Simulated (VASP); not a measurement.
Wanted: the native input for a VASP 6.6.1 run.

- Task: relaxation of cell and atoms
- Functional: PBE
- Potentials or basis: VASP PAW PBE potentials, release 64 (Sc_sv)
- Cutoff: 600 eV
- k mesh: 17 × 17 × 17
- Occupations: fermi-dirac, width 0.1 eV
- Spin: no spin polarisation
- Target pressure: 89 GPa
- Dipole correction: no
- Further INCAR settings: ALGO = Normal; EDIFF = 1e-06; IBRION = 2; EDIFFG = -0.005; NSW = 60; ISIF = 3

The structure of Sc lies in POSCAR:

```
Sc
1.0
   -2.2695498060      2.2695498060      1.2482523933
    2.2695498060     -2.2695498060      1.2482523933
    2.2695498060      2.2695498060     -1.2482523933
Sc
2
Direct
   -0.3750000000     -0.1250000000     -0.2500000000
    0.3750000000      0.1250000000      0.2500000000
```

These files were run (other wordings do the same):

INCAR

```
SYSTEM = Sc
PREC = Accurate
ENCUT = 600
EDIFF = 1E-6
ISMEAR = -1
SIGMA = 0.1
LREAL = .FALSE.
LASPH = .TRUE.
NELM = 100
ALGO = Normal
ISIF = 3
LWAVE = .FALSE.
LCHARG = .FALSE.
GGA = PE
IBRION = 2
NSW = 60
EDIFFG = -0.005
PSTRESS = 890.0
```

KPOINTS

```
Automatic mesh
0
G
  17 17 17
  0 0 0
```

Potentials or basis: VASP PAW PBE potentials, release 64 (Sc_sv).

Launch:

```console
$ cat potpaw_PBE.64/Sc_sv/POTCAR > POTCAR
$ mpirun -np 1 vasp_std > vasp.out
```

Results of the run:

```yaml
Relaxed_volume: 12.41 Å³/atom
Relaxed_cell: a = 3.331 Å, b = 3.331 Å, c = 3.331 Å, α = 99.20°, β = 99.20°, γ = 132.86°
Space_group_after_relaxing_to_0.1_Å: I4_1/amd (No. 141)
Energy_change_on_relaxing_the_run_minimises_the_enthalpy: +171.1 meV/atom
Ionic_steps: 10
Pressure_after_relaxing: 89.0 GPa
Band_gap_on_the_k_mesh: zero (bands 11 and 12 overlap by 3.04 eV)
```

Caveat: the cell is relaxed towards a set pressure, so the run minimises the enthalpy, not the energy.

It took 12 min on 1 thread of Intel(R) Xeon(R) Platinum 8488C (Sapphire Rapids), with other jobs on the host, peak memory 0.31 GiB.
